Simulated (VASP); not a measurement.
Here is a VASP 6.6.1 calculation.

The input INCAR:

```
SYSTEM = Al
PREC = Accurate
ENCUT = 520
EDIFF = 1E-6
ISMEAR = 0
SIGMA = 0.15
LREAL = .FALSE.
LASPH = .TRUE.
NELM = 80
ALGO = Fast
ISIF = 2
LWAVE = .FALSE.
LCHARG = .FALSE.
GGA = PE
IVDW = 12
NBANDS = 14
```

File KPOINTS:

```
Automatic mesh
0
G
  18 18 4
  0 0 0
```

The input POSCAR:

```
Al
1.0
    2.8144222649      0.0000000000      0.0000000000
   -1.4072111325      2.4373611784      0.0000000000
    0.0000000000      0.0000000000      9.2410470711
Al
4
Direct
    0.0000000000      0.0000000000      0.0000000000
    0.3333333333      0.6666666667      0.2500000000
    0.0000000000      0.0000000000      0.5000000000
    0.6666666667      0.3333333333      0.7500000000
```

Potentials or basis: VASP PAW PBE potentials, release 64 (Al).

Launch:

```console
$ cat potpaw_PBE.64/Al/POTCAR > POTCAR
$ mpirun -np 1 vasp_std > vasp.out
```

Problem. Predict the band gap on the k mesh.

Solution. Zero (bands 6 and 7 overlap by 5.51 eV).

Problem. What does it give for the pressure?

Solution. 0.0 GPa.

Problem. What does it give for the dispersion energy per atom?

Solution. -0.351 eV.

Stress tensor (GPa, compression positive):
```
-0.12  0.00  0.00
 0.00 -0.12  0.00
 0.00  0.00  0.24
```

Run time: the PBE+D3(BJ) single point behind this (4 atoms in its input) took 29 s of wall time on one MPI rank of Intel Xeon 6975P-C (Granite Rapids). The host was shared, so the time is rough.
